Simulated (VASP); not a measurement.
# Zr (P6_3/mmc) in VASP: further runs

Runs on Zr. Level: PBEsol. Tasks: single point, relaxation of cell and atoms.

All numbers are computed with VASP 6.6.1; they aren't measurements. Logs are shortened: lines on timing, memory, paths and dates and some standing lists are left out, and cuts for length are marked.

### 1 The cell of the first run

Symmetry: P6_3/mmc, No. 194, hexagonal system. Conventional cell: a = 3.187 Å, b = 3.187 Å, c = 5.108 Å, α = 90.00°, β = 90.00°, γ = 120.00°. Zr (site symmetry -6m2) has 12 Zr at 3.15 to 3.19 Å within 4.1 Å.

### 2 Single point, PBEsol

Contents of INCAR:

```
SYSTEM = Zr
ALGO = Normal
EDIFF = 1E-6
ENCUT = 500
GGA = PS
GGA_COMPAT = .False.
ISIF = 2
ISMEAR = 1
LASPH = .True.
LCHARG = .False.
LREAL = .False.
LWAVE = .False.
NBANDS = 19
NELM = 120
PREC = Accurate
SIGMA = 0.1
```

Contents of KPOINTS:

```
k-points
0
Gamma
  18 18 10
  0 0 0
```

Contents of POSCAR:

```
Zr
1.0
    3.1868210440      0.0000000000      0.0000000000
   -1.5934105220      2.7598679815      0.0000000000
    0.0000000000      0.0000000000      5.1079107200
Zr
2
Direct
    0.3333333333      0.6666666667      0.2500000000
    0.6666666667      0.3333333333      0.7500000000
```

Potentials or basis: VASP PAW PBE potentials, release 64 (Zr_sv).

The run is started by

```console
$ cat potpaw_PBE.64/Zr_sv/POTCAR > POTCAR
$ mpirun -np 1 vasp_std > vasp.out
```

OUTCAR:

```text
SYSTEM = Zr
   EDIFF = 1E-6
   ENCUT = 500
   GGA = PS
   ISIF = 2
   ISMEAR = 1
   LASPH = .True.
   LREAL = .False.
   NELM = 120
   PREC = Accurate

 ion  position               nearest neighbor table
   1  0.333  0.667  0.250-   2 3.15   2 3.15   2 3.15   2 3.15   2 3.15   2 3.15
   2  0.667  0.333  0.750-   1 3.15   1 3.15   1 3.15   1 3.15   1 3.15   1 3.15

  LATTYP: Found a hexagonal cell.
 ALAT       =     3.1868210440
 C/A-ratio  =     1.6028232052

  Lattice vectors:

 A1 = (   3.1868210440,   0.0000000000,   0.0000000000)
 A2 = (  -1.5934105220,   2.7598679815,   0.0000000000)
 A3 = (   0.0000000000,   0.0000000000,   5.1079107200)

Analysis of symmetry for initial positions (statically):
=====================================================================
 Subroutine PRICEL returns:
 Original cell was already a primitive cell.

 Routine SETGRP: Setting up the symmetry group for a
 hexagonal supercell.

 Subroutine GETGRP returns: Found 24 space group operations
 (whereof 12 operations were pure point group operations)
 out of a pool of 24 trial point group operations.

The static configuration has the point symmetry D_3d.
 The point group associated with its full space group is D_6h.

Analysis of symmetry for dynamics (positions and initial velocities):
=====================================================================
 Subroutine PRICEL returns:
 Original cell was already a primitive cell.

 Routine SETGRP: Setting up the symmetry group for a
 hexagonal supercell.

 Subroutine GETGRP returns: Found 24 space group operations
 (whereof 12 operations were pure point group operations)
 out of a pool of 24 trial point group operations.

The dynamic configuration has the point symmetry D_3d.
 The point group associated with its full space group is D_6h.

 Subroutine INISYM returns: Found 24 space group operations
 (whereof 12 operations are pure point group operations),
 and found     1 'primitive' translations

----------------------------------------------------------------------------------------

                                     Primitive cell

  volume of cell :      44.9251

  direct lattice vectors                    reciprocal lattice vectors
     3.186821044  0.000000000  0.000000000     0.313792330  0.181168086  0.000000000
    -1.593410522  2.759867981  0.000000000     0.000000000  0.362336172  0.000000000
     0.000000000  0.000000000  5.107910720     0.000000000  0.000000000  0.195774761

  length of vectors
     3.186821044  3.186821044  5.107910720     0.362336172  0.362336172  0.195774761

  position of ions in fractional coordinates (direct lattice)
     0.333333333  0.666666667  0.250000000
     0.666666667  0.333333333  0.750000000

  ion indices of the primitive-cell ions
   primitive index   ion index
                 1           1
                 2           2

----------------------------------------------------------------------------------------

 KPOINTS: k-points

Automatic generation of k-mesh.
 Grid dimensions read from file:
 generate k-points for:   18   18   10

 Generating k-lattice:

  Cartesian coordinates                     Fractional coordinates (reciprocal lattice)
     0.017432907  0.010064894  0.000000000     0.055555556  0.000000000  0.000000000
     0.000000000  0.020129787  0.000000000     0.000000000  0.055555556  0.000000000
     0.000000000  0.000000000  0.019577476     0.000000000  0.000000000  0.100000000

  Length of vectors
     0.020129787  0.020129787  0.019577476

  Shift w.r.t. Gamma in fractional coordinates (k-lattice)
     0.000000000  0.000000000  0.000000000

 Subroutine IBZKPT returns following result:
 ===========================================

 Found    222 irreducible k-points:

 Following reciprocal coordinates:
            Coordinates               Weight
  0.000000  0.000000  0.000000      1.000000
  0.055556  0.000000  0.000000      6.000000
  0.111111  0.000000  0.000000      6.000000
  0.166667 -0.000000  0.000000      6.000000
  0.222222 -0.000000  0.000000      6.000000
  0.277778 -0.000000  0.000000      6.000000
[... 16 lines left out ...]
  0.333333  0.111111  0.000000     12.000000
  0.388889  0.111111  0.000000     12.000000
 [... further k-points ...]
   k-points           NKPTS =    222   k-points in BZ     NKDIM =    222   number of bands    NBANDS=     19
   number of dos      NEDOS =    301   number of ions     NIONS =      2
   total plane-waves  NPLWV =  23040
   dimension x,y,z NGX =    24 NGY =   24 NGZ =   40
   dimension x,y,z NGXF=    48 NGYF=   48 NGZF=   80
   ions per type =               2
   NGX,Y,Z   is equivalent  to a cutoff of  12.52, 12.52, 13.02 a.u.
   NGXF,Y,Z  is equivalent  to a cutoff of  25.04, 25.04, 26.04 a.u.
 SYSTEM =  Zr
   PREC   = accura    normal or accurate (medium, high low for compatibility)
   ISTART =      0    job   : 0-new  1-cont  2-samecut
   ICHARG =      2    charge: 1-file 2-atom 10-const
   ISPIN  =      1    spin polarized calculation?
   LNONCOLLINEAR =      F non collinear calculations
   LSORBIT =      F    spin-orbit coupling
   LASPH  =      T    aspherical Exc in radial PAW
   ENCUT  =  500.0 eV  36.75 Ry    6.06 a.u.   5.81  5.81  9.31*2*pi/ulx,y,z
   NELM   =    120;   NELMIN=  2; NELMDL= -5     # of ELM steps
   EDIFF  = 0.1E-05   stopping-criterion for ELM
   LREAL  =      F    real-space projection
   EDIFFG = 0.1E-04   stopping-criterion for IOM
   NSW    =      0    number of steps for IOM
   IBRION =     -1    ionic relax: 0-MD 1-quasi-New 2-CG
   NFREE  =      0    steps in history (QN), initial steepest desc. (CG)
   ISIF   =      2    stress and relaxation
   ISYM   =      2    0-nonsym 1-usesym 2-fastsym
   POTIM  = 0.5000    time-step for ionic-motion
   TEBEG  =    0.0;   TEEND  =   0.0 temperature during run
   PSTRESS=    0.0 pullay stress
   NELECT =      24.0000    total number of electrons
   NUPDOWN=      -1.0000    fix difference up-down
   EMIN   =  10.00;   EMAX   =-10.00  energy-range for DOS
   EFERMI =   0.00;   METHOD = LEGACY
   ISMEAR =     1;   SIGMA  =   0.10  broadening in eV -4-tet -1-fermi 0-gaus
   EFERMI_NEDOS =   21; number of points for ismear=-14 and -15
   IALGO  =     38    algorithm
   IMIX   =      4    mixing-type and parameters
     AMIX     =   0.40;   BMIX     =  1.00
     AMIX_MAG =   1.60;   BMIX_MAG =  1.00
  volume/ion in A,a.u.               =      22.46       151.58
  Fermi-wavevector in a.u.,A,eV,Ry     =   1.328359  2.510235 24.007994  1.764538
  Thomas-Fermi vector in A             =   2.457602
   LORBIT       =      0    0 simple, 1 ext, 2 COOP (PROOUT), +10 PAW based schemes
   GGA     = PS    functional components
   LHFCALC =     F    Hartree Fock is set to
   AEXX    =    0.0000 exact exchange contribution
   IVDW    =     0    specifies the selected vdW correction
   LEPSILON=     F    determine dielectric tensor
   LRPA    =     F    only Hartree local field effects (RPA)
 non-spin polarized calculation
 Methfessel and Paxton  Order N= 1 SIGMA  =   0.10
  energy-cutoff  :      500.00
  volume of cell :       44.93
 maximum number of plane-waves:      1158
 NGX is ok and might be reduce to    24

 number of electron      24.0000000 magnetization

 Free energy of the ion-electron system (eV)
  ---------------------------------------------------
  ext. energy  EPLUGINS =         0.00000000
  ---------------------------------------------------
  free energy    TOTEN  =       -18.16143917 eV

  energy without entropy =      -18.16079132  energy(sigma->0) =      -18.16122322

 E-fermi :   9.2795     XC(G=0): -11.3671

 val. band max:        9.2699815533   @ k =   0.1111   0.0556   0.2000
 cond. band min:       9.2807332267   @ k =   0.1111   0.0556   0.1000
 fundamental gap:      0.0107516734
 Fermi energy:         9.2795179155

 k-point     1 :       0.0000    0.0000    0.0000
  band No.  band energies     occupation
      1     -39.3998      2.00000
      2     -39.2230      2.00000
      3     -18.0151      2.00000
      4     -17.0307      2.00000
      5     -17.0307      2.00000
      6     -16.8888      2.00000
[... 11 lines left out ...]
     18      11.5092      0.00000
     19      13.8905      0.00000

 k-point     2 :       0.0556    0.0000    0.0000
  band No.  band energies     occupation
      1     -39.3956      2.00000
      2     -39.2211      2.00000
      3     -18.0044      2.00000
      4     -17.0553      2.00000
      5     -17.0387      2.00000
      6     -16.9021      2.00000
[... 11 lines left out ...]
     18      11.4260      0.00000
     19      13.9530      0.00000

 k-point     3 :       0.1111    0.0000    0.0000
  band No.  band energies     occupation
      1     -39.3835      2.00000
      2     -39.2159      2.00000
      3     -17.9729      2.00000
      4     -17.1259      2.00000
      5     -17.0613      2.00000
      6     -16.9746      2.00000
[... 11 lines left out ...]
     18      11.2107     -0.00000
     19      14.1073      0.00000

 k-point     4 :       0.1667   -0.0000    0.0000
  band No.  band energies     occupation
      1     -39.3645      2.00000
      2     -39.2083      2.00000
      3     -17.9226      2.00000
      4     -17.2339      2.00000
      5     -17.0948      2.00000
      6     -17.0829      2.00000
[... 11 lines left out ...]
     18      11.5560      0.00000
     19      14.2915      0.00000

 k-point     5 :       0.2222   -0.0000    0.0000
  band No.  band energies     occupation
      1     -39.3405      2.00000
      2     -39.1995      2.00000
      3     -17.8565      2.00000
      4     -17.3660      2.00000
      5     -17.2113      2.00000
      6     -17.1345      2.00000
[... 11 lines left out ...]
     18      12.0687      0.00000
     19      14.4610      0.00000
[... 334 lines left out ...]
      2     -39.1888      2.00000
      3     -17.7537      2.00000
      4     -17.5008      2.00000
      5     -17.4042      2.00000
      6     -17.1769      2.00000
[... 11 lines left out ...]
     18      13.2072      0.00000
     19      14.4498      0.00000

 k-point    22 :       0.2778    0.1111    0.0000
  band No.  band energies     occupation
      1     -39.2795      2.00000
      2     -39.1834      2.00000
      3     -17.6725      2.00000
      4     -17.6222      2.00000
      5     -17.4889      2.00000
      6     -17.2349      2.00000
[... 11 lines left out ...]
     18      13.9750      0.00000
     19      14.5107      0.00000

 k-point    23 :       0.3333    0.1111    0.0000
  band No.  band energies     occupation
      1     -39.2565      2.00000
      2     -39.1810      2.00000
      3     -17.7204      2.00000
      4     -17.5933      2.00000
      5     -17.5568      2.00000
      6     -17.2815      2.00000
[... 11 lines left out ...]
     18      14.5491      0.00000
     19      14.7573      0.00000

 k-point    24 :       0.3889    0.1111    0.0000
  band No.  band energies     occupation
      1     -39.2395      2.00000
      2     -39.1813      2.00000
      3     -17.7840      2.00000
      4     -17.6009      2.00000
      5     -17.5290      2.00000
      6     -17.3115      2.00000
[... 11 lines left out ...]
     18      14.5691      0.00000
     19      15.4608      0.00000

 [... further k-points ...]
[... 5 lines left out ...]
  --------------------------------------------------------------------------------------
  -------------------------------------------------------------------------------------
  Total        0.0216542      0.0216542      0.0240338      0.0000000      0.0000000      0.0000000
  in kB        0.7722596      0.7722596      0.8571237      0.0000000      0.0000000      0.0000000
  external PRESSURE =       0.8005477 kB  Pullay stress =       0.0000000 kB

 VOLUME and BASIS-vectors are now :
 -----------------------------------------------------------------------------
  energy-cutoff  :      500.00
  volume of cell :       44.93
      direct lattice vectors                 reciprocal lattice vectors
     3.186821044  0.000000000  0.000000000     0.313792330  0.181168086  0.000000000
    -1.593410522  2.759867981  0.000000000     0.000000000  0.362336172  0.000000000
     0.000000000  0.000000000  5.107910720     0.000000000  0.000000000  0.195774761

 POSITION                                       TOTAL-FORCE (eV/Angst)
 -----------------------------------------------------------------------------------
     -0.00000      1.83991      1.27698        -0.000000      0.000000      0.000000
      1.59341      0.91996      3.83093         0.000000     -0.000000      0.000000
 -----------------------------------------------------------------------------------
    total drift:                                0.000000     -0.000000      0.000000

  FREE ENERGIE OF THE ION-ELECTRON SYSTEM (eV)
  ---------------------------------------------------
  free  energy   TOTEN  =       -18.1614391731 eV

  energy  without entropy=      -18.1607913160  energy(sigma->0) =      -18.16122322
```

It took 94 s on 1 thread of Intel Xeon 8259CL, shared host; peak memory 0.27 GiB.

Results:

* Free energy: -18.1614 eV
* Pressure: 0.1 GPa
* Band gap on the k mesh: zero (bands 12 and 13 overlap by 1.22 eV)

Levels at points of the mesh, in eV from the Fermi level:
| k point | band 9 | band 10 | band 11 | band 12 | band 13 | band 14 | band 15 | band 16 |
| --- | --- | --- | --- | --- | --- | --- | --- | --- |
| (0.00, 0.00, 0.00) | -5.75 | -3.15 | 0.86 | 0.86 | 0.96 | 1.26 | 1.58 | 1.58 |
| (0.50, 0.00, 0.00) | -2.71 | -2.58 | -2.28 | -0.12 | 0.54 | 0.77 | 1.48 | 5.15 |
| (0.00, 0.00, 0.50) | -4.00 | -4.00 | 0.00 | 0.00 | 0.77 | 0.77 | 0.77 | 0.77 |
| (0.50, 0.00, 0.50) | -3.00 | -3.00 | -1.16 | -1.16 | 1.76 | 1.76 | 2.29 | 2.29 |

Caveat: the PAW data sets were made with another functional, which shifts forces and pressure a little.

### 3 Relaxation of cell and atoms, PBEsol

This run uses another cell than the first one, of 23.28 Å³/atom.

Contents of INCAR:

```
  PREC = Accurate
  ENCUT = 500
  EDIFF = 1E-7
  ISMEAR = 1
  SIGMA = 0.1
  LREAL = False
  LASPH = True
  NELM = 120
  ALGO = Normal
  ISIF = 3
  LWAVE = False
  LCHARG = False
  GGA = PS
  IBRION = 2
  NSW = 80
  EDIFFG = -0.01
  GGA_COMPAT = False
  NELMIN = 4
```

Contents of KPOINTS:

```
regular mesh
0
Gamma
  18 18 10
```

Contents of POSCAR:

```
Zr
1.0
    3.2320000000      0.0000000000      0.0000000000
   -1.6160000000      2.7989941050      0.0000000000
    0.0000000000      0.0000000000      5.1470000000
Zr
2
Direct
    0.3333333333      0.6666666667      0.2500000000
    0.6666666667      0.3333333333      0.7500000000
```

Potentials or basis: VASP PAW PBE potentials, release 64 (Zr_sv).

The run is started by

```console
$ cat potpaw_PBE.64/Zr_sv/POTCAR > POTCAR
$ mpirun -np 1 vasp_std > vasp.out
```

It took 4.7 min on 1 thread of Intel Xeon 8259CL, shared host; peak memory 0.27 GiB.

Results (log left out):

```
Free energy                           : -18.1620 eV
Relaxed volume                        : 22.47 Å³/atom
Relaxed cell                          : a = 3.187 Å, b = 3.187 Å, c = 5.108 Å, α = 90.00°, β = 90.00°, γ = 120.00°
Space group after relaxing (to 0.1 Å) : P6_3/mmc (No. 194)
Energy gained by relaxing             : 8.4 meV/atom
Ionic steps                           : 6
Pressure after relaxing               : 0.0 GPa
Band gap on the k mesh                : zero (bands 12 and 13 overlap by 1.22 eV)
```

Step by step:
```csv
step,energy change (eV),largest force (eV/Å),pressure (GPa),volume (Å³)
1,0.0000,0.0000,-3.23,46.56
2,-0.0007,0.0000,3.50,43.47
3,-0.0165,0.0000,-0.01,44.97
4,-0.0165,0.0000,0.06,44.94
5,-0.0167,0.0000,0.05,44.94
6,-0.0168,0.0000,0.05,44.93
```

Final structure:
```
Zr
1.0
     3.18702    0.00000    0.00000
    -1.59351    2.76004    0.00000
     0.00000    0.00000    5.10808
Zr
2
Direct
  0.33333 0.66667 0.25000
  0.66667 0.33333 0.75000
```

Levels at points of the mesh, in eV from the Fermi level:
| k point | band 8 | band 9 | band 10 | band 11 | band 12 | band 13 | band 14 | band 15 | band 16 |
| --- | --- | --- | --- | --- | --- | --- | --- | --- | --- |
| (0.00, 0.00, 0.00) | -26.16 | -5.75 | -3.15 | 0.86 | 0.86 | 0.96 | 1.26 | 1.58 | 1.58 |
| (0.50, 0.00, 0.00) | -26.28 | -2.71 | -2.58 | -2.27 | -0.12 | 0.54 | 0.77 | 1.48 | 5.15 |
| (0.00, 0.00, 0.50) | -26.23 | -4.00 | -4.00 | 0.00 | 0.00 | 0.77 | 0.77 | 0.77 | 0.77 |
| (0.50, 0.00, 0.50) | -26.42 | -3.00 | -3.00 | -1.16 | -1.16 | 1.76 | 1.76 | 2.29 | 2.29 |

Caveat: the PAW data sets were made with another functional, which shifts forces and pressure a little.
